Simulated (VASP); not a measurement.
# B (Pm-3n) in VASP: notebook

The runs below take B through single point, relaxation of cell and atoms, with PBE.

Everything below comes from runs of VASP 6.6.1. Logs are shortened: lines on timing, memory, paths and dates and some standing lists are left out, and cuts for length are marked.

### 1 The cell of the first run

It takes space group Pm-3n (No. 223, cubic). The conventional cell has a = 3.415 Å, b = 3.415 Å, c = 3.415 Å, α = 90.00°, β = 90.00°, γ = 90.00°. B (site symmetry -4m2) has 10 B at 1.71 to 2.09 Å within 2.3 Å.

The cell was generated, and may not be a known phase.

### 2 Single point, PBE

The input, INCAR:

```
SYSTEM = B
  PREC = Accurate
  ENCUT = 520
  EDIFF = 1E-6
  ISMEAR = 0
  SIGMA = 0.1
  LREAL = .False.
  LASPH = .True.
  NELM = 60
  ALGO = Normal
  ISIF = 2
  LWAVE = .False.
  LCHARG = .False.
  GGA = PE
  NBANDS = 18
```

The input, KPOINTS:

```
regular mesh
0
Gamma
  4 4 4
  0 0 0
```

The input, POSCAR:

```
B
1.0
    3.4151456095      0.0000000000      0.0000000000
    0.0000000000      3.4151456095      0.0000000000
    0.0000000000      0.0000000000      3.4151456095
B
6
Direct
    0.2500000000      0.5000000000      0.0000000000
    0.7500000000      0.5000000000      0.0000000000
    0.0000000000      0.2500000000      0.5000000000
    0.0000000000      0.7500000000      0.5000000000
    0.5000000000      0.0000000000      0.2500000000
    0.5000000000      0.0000000000      0.7500000000
```

Potentials or basis: VASP PAW PBE potentials, release 64 (B).

On the command line:

```bash
$ cat potpaw_PBE.64/B/POTCAR > POTCAR
$ mpirun -np 1 vasp_std > vasp.out
```

OUTCAR:

```text
SYSTEM = B
   PREC = Accurate
   ENCUT = 520
   EDIFF = 1E-6
   ISMEAR = 0
   LREAL = .False.
   LASPH = .True.
   NELM = 60
   ISIF = 2
   GGA = PE

 ion  position               nearest neighbor table
   1  0.250  0.500  0.000-   2 1.71   2 1.71   4 2.09   5 2.09   6 2.09   3 2.09   4 2.09   5 2.09
                             6 2.09   3 2.09
   2  0.750  0.500  0.000-   1 1.71   1 1.71   4 2.09   5 2.09   6 2.09   3 2.09   4 2.09   5 2.09
                             6 2.09   3 2.09
   3  0.000  0.250  0.500-   4 1.71   4 1.71   1 2.09   5 2.09   6 2.09   1 2.09   2 2.09   2 2.09
                             5 2.09   6 2.09
   4  0.000  0.750  0.500-   3 1.71   3 1.71   1 2.09   5 2.09   6 2.09   1 2.09   2 2.09   2 2.09
                             5 2.09   6 2.09
   5  0.500  0.000  0.250-   6 1.71   6 1.71   3 2.09   4 2.09   1 2.09   2 2.09   1 2.09   2 2.09
                             3 2.09   4 2.09
   6  0.500  0.000  0.750-   5 1.71   5 1.71   3 2.09   4 2.09   1 2.09   2 2.09   1 2.09   2 2.09
                             3 2.09   4 2.09

  LATTYP: Found a simple cubic cell.
 ALAT       =     3.4151456095

  Lattice vectors:

 A1 = (   3.4151456095,   0.0000000000,   0.0000000000)
 A2 = (   0.0000000000,   3.4151456095,   0.0000000000)
 A3 = (   0.0000000000,   0.0000000000,   3.4151456095)

Analysis of symmetry for initial positions (statically):
=====================================================================
 Subroutine PRICEL returns:
 Original cell was already a primitive cell.

 Routine SETGRP: Setting up the symmetry group for a
 simple cubic supercell.

 Subroutine GETGRP returns: Found 48 space group operations
 (whereof 24 operations were pure point group operations)
 out of a pool of 48 trial point group operations.

The static configuration has the point symmetry T_h .
 The point group associated with its full space group is O_h .

Analysis of symmetry for dynamics (positions and initial velocities):
=====================================================================
 Subroutine PRICEL returns:
 Original cell was already a primitive cell.

 Routine SETGRP: Setting up the symmetry group for a
 simple cubic supercell.

 Subroutine GETGRP returns: Found 48 space group operations
 (whereof 24 operations were pure point group operations)
 out of a pool of 48 trial point group operations.

The dynamic configuration has the point symmetry T_h .
 The point group associated with its full space group is O_h .

 Subroutine INISYM returns: Found 48 space group operations
 (whereof 24 operations are pure point group operations),
[... 94 lines left out ...]
   NFREE  =      0    steps in history (QN), initial steepest desc. (CG)
   ISIF   =      2    stress and relaxation
   ISYM   =      2    0-nonsym 1-usesym 2-fastsym
   POTIM  = 0.5000    time-step for ionic-motion
   TEBEG  =    0.0;   TEEND  =   0.0 temperature during run
   PSTRESS=    0.0 pullay stress
   NELECT =      18.0000    total number of electrons
   NUPDOWN=      -1.0000    fix difference up-down
   EMIN   =  10.00;   EMAX   =-10.00  energy-range for DOS
   EFERMI =   0.00;   METHOD = LEGACY
   ISMEAR =     0;   SIGMA  =   0.10  broadening in eV -4-tet -1-fermi 0-gaus
   EFERMI_NEDOS =   21; number of points for ismear=-14 and -15
   IALGO  =     38    algorithm
   IMIX   =      4    mixing-type and parameters
     AMIX     =   0.40;   BMIX     =  1.00
     AMIX_MAG =   1.60;   BMIX_MAG =  1.00
  volume/ion in A,a.u.               =       6.64        44.80
  Fermi-wavevector in a.u.,A,eV,Ry     =   1.256290  2.374043 21.473580  1.578264
  Thomas-Fermi vector in A             =   2.390005
   LORBIT       =      0    0 simple, 1 ext, 2 COOP (PROOUT), +10 PAW based schemes
   GGA     = PE    functional components
   LHFCALC =     F    Hartree Fock is set to
   AEXX    =    0.0000 exact exchange contribution
   IVDW    =     0    specifies the selected vdW correction
   LEPSILON=     F    determine dielectric tensor
   LRPA    =     F    only Hartree local field effects (RPA)
 non-spin polarized calculation
 Gauss-broadening in eV      SIGMA  =   0.10
  energy-cutoff  :      520.00
  volume of cell :       39.83
 maximum number of plane-waves:      1108
 NGX is ok and might be reduce to    28

 number of electron      18.0000001 magnetization

 Free energy of the ion-electron system (eV)
  ---------------------------------------------------
  ext. energy  EPLUGINS =         0.00000000
  ---------------------------------------------------
  free energy    TOTEN  =       -32.79141228 eV

  energy without entropy =      -32.78571718  energy(sigma->0) =      -32.78856473

 E-fermi :   8.6161     XC(G=0): -12.3306

 val. band max:        8.6050698627   @ k =   0.0000   0.0000   0.0000
 cond. band min:       8.7183406017   @ k =   0.2500   0.0000   0.0000
 fundamental gap:      0.1132707389
 Fermi energy:         8.6161350957

 k-point     1 :       0.0000    0.0000    0.0000
  band No.  band energies     occupation
      1      -8.9874      2.00000
      2      -0.4881      2.00000
      3      -0.4881      2.00000
      4       0.7013      2.00000
      5       0.7013      2.00000
      6       0.7013      2.00000
[... 187 lines left out ...]
      5      -1.9798      2.00000
      6      -1.9798      2.00000
[... 10 lines left out ...]
     17      16.8042      0.00000
     18      16.8042      0.00000

------------------------ aborting loop because EDIFF is reached ----------------------------------------

  FORCE on cell =-STRESS in cart. coord.  units (eV):
  Direction    XX          YY          ZZ          XY          YZ          ZX
  --------------------------------------------------------------------------------------
  -------------------------------------------------------------------------------------
  Total       -0.0147290     -0.0147290     -0.0147290     -0.0000000      0.0000000      0.0000000
  in kB       -0.5924561     -0.5924561     -0.5924561     -0.0000000      0.0000000      0.0000000
  external PRESSURE =      -0.5924561 kB  Pullay stress =       0.0000000 kB

 VOLUME and BASIS-vectors are now :
 -----------------------------------------------------------------------------
  energy-cutoff  :      520.00
  volume of cell :       39.83
      direct lattice vectors                 reciprocal lattice vectors
     3.415145610  0.000000000  0.000000000     0.292813284  0.000000000  0.000000000
     0.000000000  3.415145610  0.000000000     0.000000000  0.292813284  0.000000000
     0.000000000  0.000000000  3.415145610     0.000000000  0.000000000  0.292813284

 POSITION                                       TOTAL-FORCE (eV/Angst)
 -----------------------------------------------------------------------------------
      0.85379      1.70757      0.00000        -0.000000     -0.000000      0.000000
      2.56136      1.70757      0.00000         0.000000      0.000000     -0.000000
      0.00000      0.85379      1.70757         0.000000     -0.000000      0.000000
      0.00000      2.56136      1.70757         0.000000      0.000000      0.000000
      1.70757      0.00000      0.85379        -0.000000      0.000000     -0.000000
      1.70757      0.00000      2.56136        -0.000000     -0.000000      0.000000
 -----------------------------------------------------------------------------------
    total drift:                                0.000000     -0.000000      0.000000

  FREE ENERGIE OF THE ION-ELECTRON SYSTEM (eV)
  ---------------------------------------------------
  free  energy   TOTEN  =       -32.7914122766 eV

  energy  without entropy=      -32.7857171795  energy(sigma->0) =      -32.78856473
```

stdout:

```text
POSCAR found type information on POSCAR B
 POSCAR found :  1 types and       6 ions
 scaLAPACK will be used
 LDA part: xc-table for (Slater+PW92), standard interpolation
 POSCAR, INCAR and KPOINTS ok, starting setup
 FFT: planning ... GRIDC
 FFT: planning ... GRID_SOFT
 FFT: planning ... GRID
 WAVECAR not read
 entering main loop
```

Wall time 4.2 s (1 thread of AMD EPYC 9R45 (Zen 5), shared host); peak memory 0.11 GiB.

What came out:

* Free energy: -32.7914 eV
* Pressure: -0.1 GPa
* Band gap on the k mesh: zero (bands 9 and 10 overlap by 9.35 eV)

Caveat: the k points lie up to 0.46 Å⁻¹ apart, too coarse for converged energies and pressures of a metal.

### 3 Single point, PBE

This run uses another cell than the first one, of 9.01 Å³/atom.

The input, INCAR:

```
PREC = Accurate
ENCUT = 520
EDIFF = 1E-6
ISMEAR = 0
SIGMA = 0.1
LREAL = False
LASPH = True
NELM = 100
ALGO = Normal
ISIF = 2
LWAVE = False
LCHARG = False
GGA = PE
NBANDS = 18
```

The input, KPOINTS:

```
regular mesh
0
Gamma
  4 4 4
```

POSCAR, as its differences from that of step 2:

```diff
@@ -2,5 +2,5 @@
 1.0
-    3.4151456095      0.0000000000      0.0000000000
-    0.0000000000      3.4151456095      0.0000000000
-    0.0000000000      0.0000000000      3.4151456095
+    3.7816631600      0.0000000000      0.0000000000
+    0.0000000000      3.7816631600      0.0000000000
+    0.0000000000      0.0000000000      3.7816631600
 B
```

Potentials or basis: VASP PAW PBE potentials, release 64 (B).

On the command line:

```bash
$ cat potpaw_PBE.64/B/POTCAR > POTCAR
$ mpirun -np 1 vasp_std > vasp.out
```

Run time: 4.6 s. Hardware: 1 thread of AMD EPYC 9R45 (Zen 5), shared host; peak memory 0.12 GiB.

It converged, with:

| Item | Value |
| --- | --- |
| Free energy | -30.6263 eV |
| Pressure | -36.7 GPa |
| Band gap on the k mesh | zero (bands 9 and 10 overlap by 8.07 eV) |

Levels at points of the mesh, in eV from the Fermi level:
| k point | band 5 | band 6 | band 7 | band 8 | band 9 | band 10 | band 11 | band 12 | band 13 | band 14 |
| --- | --- | --- | --- | --- | --- | --- | --- | --- | --- | --- |
| (0.00, 0.00, 0.00) | -5.81 | -5.81 | -3.15 | -0.67 | -0.67 | 2.30 | 2.30 | 2.30 | 3.63 | 3.63 |
| (0.50, 0.00, 0.00) | -4.49 | -4.49 | -2.20 | -2.20 | -2.12 | -2.12 | 2.87 | 2.87 | 4.38 | 4.38 |
| (0.50, 0.50, 0.00) | -4.81 | -2.89 | -1.77 | -1.05 | -1.05 | 0.00 | 0.00 | 0.72 | 5.55 | 5.55 |
| (0.50, 0.50, 0.50) | -8.54 | -8.54 | -5.58 | -5.58 | 5.95 | 5.95 | 5.95 | 5.95 | 5.95 | 5.95 |

Caveat: the k points lie up to 0.42 Å⁻¹ apart, too coarse for converged energies and pressures of a metal.

[end of part 1 of 2]

The gap in the log of VASP goes by the Fermi energy; the results here count the filled bands.